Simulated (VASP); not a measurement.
# K3Ag (Pm-3m) in VASP: single point with LDA

Aim: the single point of K3Ag with LDA.

All numbers are computed with VASP 6.6.1; they aren't measurements. Logs are shortened: lines on timing, memory, paths and dates and some standing lists are left out, and cuts for length are marked.

### Step 1. The cell of the first run

The structure is cubic, space group Pm-3m (No. 221). Conventional cell: a = 5.778 Å, b = 5.778 Å, c = 5.778 Å, α = 90.00°, β = 90.00°, γ = 90.00°. K (site symmetry 4/mmm) has 8 K at 4.09 Å and 4 Ag at 4.09 Å within 5.4 Å. Within 5.4 Å of Ag (site symmetry m-3m) lie 12 K at 4.09 Å.

### Step 2. Single point, LDA

File INCAR:

```
  PREC = Accurate
  ENCUT = 500
  EDIFF = 1E-6
  ISMEAR = -1
  SIGMA = 0.1
  LREAL = F
  LASPH = T
  NELM = 120
  ALGO = Normal
  ISIF = 2
  LWAVE = F
  LCHARG = F
  GGA = CA
  NBANDS = 27
  GGA_COMPAT = F
```

File KPOINTS:

```
regular mesh
0
Gamma
  3 3 3
```

File POSCAR:

```
K3Ag
1.0
    5.7777500000      0.0000000000      0.0000000000
    0.0000000000      5.7777500000      0.0000000000
    0.0000000000      0.0000000000      5.7777500000
K Ag
3 1
Direct
    0.5000000000      0.0000000000      0.0000000000
    0.0000000000      0.5000000000      0.0000000000
    0.0000000000      0.0000000000      0.5000000000
    0.5000000000      0.5000000000      0.5000000000
```

Potentials or basis: VASP PAW LDA potentials, release 64 (K_sv, Ag).

Started as:

```sh
$ cat potpaw_LDA.64/K_sv/POTCAR potpaw_LDA.64/Ag/POTCAR > POTCAR
$ mpirun -np 1 vasp_std > vasp.out
```

OUTCAR:

```text
PREC = Accurate
   ENCUT = 500
   EDIFF = 1E-6
   ISMEAR = -1
   LREAL = F
   LASPH = T
   NELM = 120
   ISIF = 2
   GGA = CA

 ion  position               nearest neighbor table
   1  0.500  0.000  0.000-
   2  0.000  0.500  0.000-
   3  0.000  0.000  0.500-
   4  0.500  0.500  0.500-

  LATTYP: Found a simple cubic cell.
 ALAT       =     5.7777500000

  Lattice vectors:

 A1 = (   5.7777500000,   0.0000000000,   0.0000000000)
 A2 = (   0.0000000000,   5.7777500000,   0.0000000000)
 A3 = (   0.0000000000,   0.0000000000,   5.7777500000)

Analysis of symmetry for initial positions (statically):
=====================================================================
 Subroutine PRICEL returns:
 Original cell was already a primitive cell.

 Routine SETGRP: Setting up the symmetry group for a
 simple cubic supercell.

 Subroutine GETGRP returns: Found 48 space group operations
 (whereof 48 operations were pure point group operations)
 out of a pool of 48 trial point group operations.

The static configuration has the point symmetry O_h .

Analysis of symmetry for dynamics (positions and initial velocities):
=====================================================================
 Subroutine PRICEL returns:
 Original cell was already a primitive cell.

 Routine SETGRP: Setting up the symmetry group for a
 simple cubic supercell.

 Subroutine GETGRP returns: Found 48 space group operations
 (whereof 48 operations were pure point group operations)
 out of a pool of 48 trial point group operations.

The dynamic configuration has the point symmetry O_h .

 Subroutine INISYM returns: Found 48 space group operations
 (whereof 48 operations are pure point group operations),
 and found     1 'primitive' translations

----------------------------------------------------------------------------------------

                                     Primitive cell

  volume of cell :     192.8751

  direct lattice vectors                    reciprocal lattice vectors
     5.777750000  0.000000000  0.000000000     0.173077755  0.000000000  0.000000000
     0.000000000  5.777750000  0.000000000     0.000000000  0.173077755  0.000000000
[... 61 lines left out ...]
   ICHARG =      2    charge: 1-file 2-atom 10-const
   ISPIN  =      1    spin polarized calculation?
   LNONCOLLINEAR =      F non collinear calculations
   LSORBIT =      F    spin-orbit coupling
   LASPH  =      T    aspherical Exc in radial PAW
   ENCUT  =  500.0 eV  36.75 Ry    6.06 a.u.  10.53 10.53 10.53*2*pi/ulx,y,z
   NELM   =    120;   NELMIN=  2; NELMDL= -5     # of ELM steps
   EDIFF  = 0.1E-05   stopping-criterion for ELM
   LREAL  =      F    real-space projection
   EDIFFG = 0.1E-04   stopping-criterion for IOM
   NSW    =      0    number of steps for IOM
   IBRION =     -1    ionic relax: 0-MD 1-quasi-New 2-CG
   NFREE  =      0    steps in history (QN), initial steepest desc. (CG)
   ISIF   =      2    stress and relaxation
   ISYM   =      2    0-nonsym 1-usesym 2-fastsym
   POTIM  = 0.5000    time-step for ionic-motion
   TEBEG  =    0.0;   TEEND  =   0.0 temperature during run
   PSTRESS=    0.0 pullay stress
   NELECT =      38.0000    total number of electrons
   NUPDOWN=      -1.0000    fix difference up-down
   EMIN   =  10.00;   EMAX   =-10.00  energy-range for DOS
   EFERMI =   0.00;   METHOD = LEGACY
   ISMEAR =    -1;   SIGMA  =   0.10  broadening in eV -4-tet -1-fermi 0-gaus
   EFERMI_NEDOS =   21; number of points for ismear=-14 and -15
   IALGO  =     38    algorithm
   IMIX   =      4    mixing-type and parameters
     AMIX     =   0.40;   BMIX     =  1.00
     AMIX_MAG =   1.60;   BMIX_MAG =  1.00
  volume/ion in A,a.u.               =      48.22       325.40
  Fermi-wavevector in a.u.,A,eV,Ry     =   0.952600  1.800153 12.346565  0.907447
  Thomas-Fermi vector in A             =   2.081178
   LORBIT       =      0    0 simple, 1 ext, 2 COOP (PROOUT), +10 PAW based schemes
   GGA     = CA    functional components
   LHFCALC =     F    Hartree Fock is set to
   AEXX    =    0.0000 exact exchange contribution
   IVDW    =     0    specifies the selected vdW correction
   LEPSILON=     F    determine dielectric tensor
   LRPA    =     F    only Hartree local field effects (RPA)
 non-spin polarized calculation
  energy-cutoff  :      500.00
  volume of cell :      192.88
 maximum number of plane-waves:      4945
 NGX is ok and might be reduce to    42

 number of electron      38.0000012 magnetization

 Free energy of the ion-electron system (eV)
  ---------------------------------------------------
  ext. energy  EPLUGINS =         0.00000000
  ---------------------------------------------------
  free energy    TOTEN  =        -6.39313254 eV

  energy without entropy =       -6.30315581  energy(sigma->0) =       -6.34814417

 E-fermi :   0.5798     XC(G=0):  -7.1147

 val. band max:        0.4443348572   @ k =   0.3333   0.3333   0.3333
 cond. band min:       0.7074932683   @ k =   0.3333   0.3333   0.0000
 fundamental gap:      0.2631584111
 Fermi energy:         0.5798049395

 k-point     1 :       0.0000    0.0000    0.0000
  band No.  band energies     occupation
      1     -30.9372      2.00000
      2     -30.9106      2.00000
      3     -30.9106      2.00000
      4     -14.7503      2.00000
      5     -14.7503      2.00000
      6     -14.7503      2.00000
[... 109 lines left out ...]
     26       4.7454      0.00000
     27       4.7456      0.00000

------------------------ aborting loop because EDIFF is reached ----------------------------------------

  FORCE on cell =-STRESS in cart. coord.  units (eV):
  Direction    XX          YY          ZZ          XY          YZ          ZX
  --------------------------------------------------------------------------------------
  -------------------------------------------------------------------------------------
  Total       -1.2173039     -1.2173039     -1.2173039      0.0000000      0.0000000     -0.0000000
  in kB      -10.1119134    -10.1119134    -10.1119134      0.0000000      0.0000000     -0.0000000
  external PRESSURE =     -10.1119134 kB  Pullay stress =       0.0000000 kB

 VOLUME and BASIS-vectors are now :
 -----------------------------------------------------------------------------
  energy-cutoff  :      500.00
  volume of cell :      192.88
      direct lattice vectors                 reciprocal lattice vectors
     5.777750000  0.000000000  0.000000000     0.173077755  0.000000000  0.000000000
     0.000000000  5.777750000  0.000000000     0.000000000  0.173077755  0.000000000
     0.000000000  0.000000000  5.777750000     0.000000000  0.000000000  0.173077755

 POSITION                                       TOTAL-FORCE (eV/Angst)
 -----------------------------------------------------------------------------------
      2.88888      0.00000      0.00000         0.000000      0.000000      0.000000
      0.00000      2.88888      0.00000         0.000000      0.000000      0.000000
      0.00000      0.00000      2.88888         0.000000      0.000000      0.000000
      2.88888      2.88888      2.88888         0.000000      0.000000      0.000000
 -----------------------------------------------------------------------------------
    total drift:                                0.000000      0.000000     -0.000000

  FREE ENERGIE OF THE ION-ELECTRON SYSTEM (eV)
  ---------------------------------------------------
  free  energy   TOTEN  =        -6.3931325355 eV

  energy  without entropy=       -6.3031558133  energy(sigma->0) =       -6.34814417
```

OSZICAR:

```text
N       E                     dE             d eps       ncg     rms          rms(c)
DAV:   1     0.263518817491E+03    0.26352E+03   -0.16652E+04   216   0.117E+03
DAV:   2     0.134380128859E+02   -0.25008E+03   -0.24421E+03   225   0.347E+02
DAV:   3    -0.566715217906E+01   -0.19105E+02   -0.18962E+02   344   0.735E+01
DAV:   4    -0.649785944453E+01   -0.83071E+00   -0.82217E+00   312   0.140E+01
DAV:   5    -0.653928305028E+01   -0.41424E-01   -0.41403E-01   344   0.241E+00    0.437E+00
DAV:   6    -0.643067489868E+01    0.10861E+00   -0.19675E-01   264   0.211E+00    0.291E+00
DAV:   7    -0.639317901098E+01    0.37496E-01   -0.11911E-01   269   0.107E+00    0.128E+00
DAV:   8    -0.639359682916E+01   -0.41782E-03   -0.18638E-02   272   0.544E-01    0.240E-01
DAV:   9    -0.639309266526E+01    0.50416E-03   -0.50913E-03   245   0.261E-01    0.736E-02
DAV:  10    -0.639312825447E+01   -0.35589E-04   -0.19961E-04   325   0.672E-02    0.304E-02
DAV:  11    -0.639313186804E+01   -0.36136E-05   -0.22670E-05   296   0.204E-02    0.101E-02
DAV:  12    -0.639313253552E+01   -0.66747E-06   -0.21469E-06   207   0.464E-03
   1 F= -.63931325E+01 E0= -.63481442E+01  d E =-.899767E-01
```

stdout:

```text
POSCAR found type information on POSCAR K Ag
 POSCAR found :  2 types and       4 ions
 scaLAPACK will be used
 LDA part: xc-table for (Slater(with rela. corr.)+CA(PZ))
 , standard interpolation
 POSCAR, INCAR and KPOINTS ok, starting setup
 FFT: planning ... GRIDC
 FFT: planning ... GRID_SOFT
 FFT: planning ... GRID
 WAVECAR not read
 entering main loop
```

It took 14 s on 1 thread of Intel Xeon 8481C, shared host; peak memory 0.2 GiB.

Results:

* Free energy: -6.3931 eV
* Pressure: -1.0 GPa
* Band gap on the k mesh: zero (bands 19 and 20 overlap by 0.01 eV)

Caveat: the k points lie up to 0.36 Å⁻¹ apart.

The gap in the log of VASP goes by the Fermi energy; the results here count the filled bands.